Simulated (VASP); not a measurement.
**Bi: single point with PBEsol**

Crystal: Bi.

```
CELL_PARAMETERS angstrom
-1.82767 1.82767 1.82767
1.82767 -1.82767 1.82767
1.82767 1.82767 -1.82767
ATOMIC_POSITIONS crystal
Bi 0.00000 0.00000 0.00000
```

This isn't the form of Bi at room conditions, which is rhombohedral.

```
Program                : VASP 6.6.1
Task                   : single point
Functional             : PBEsol
Potentials or basis    : VASP PAW PBE potentials, release 64 (Bi_d)
Cutoff                 : 500 eV
k mesh                 : 16 × 16 × 16
Occupations            : gaussian, width 0.1 eV
Spin                   : no spin polarisation
Dipole correction      : no
Further INCAR settings : ALGO = Normal; EDIFF = 1e-06; NBANDS = 14
```

```
Pressure               : 20.1 GPa
Band gap on the k mesh : zero (an odd number of electrons rules out a gap without spin polarisation)
```

Levels at points of the mesh, in eV from the Fermi level:
```tsv
k point	band 5	band 6	band 7	band 8	band 9	band 10
(0.00, 0.00, 0.00)	-22.90	-15.45	7.19	7.19	7.19	10.48
(0.50, 0.00, 0.00)	-22.72	-10.80	-6.61	2.14	4.10	7.07
(0.50, 0.50, 0.50)	-22.77	-7.39	-2.36	-2.36	-2.36	3.39
```

Run time: 29 s on 1 thread of Intel Xeon 8481C, on a shared host, peak memory 0.17 GiB.

Caveat: the cell stands under pressure; the PAW data sets were made with another functional, which shifts forces and pressure a little; spin-orbit coupling is left out, which moves the levels of the heavy elements.
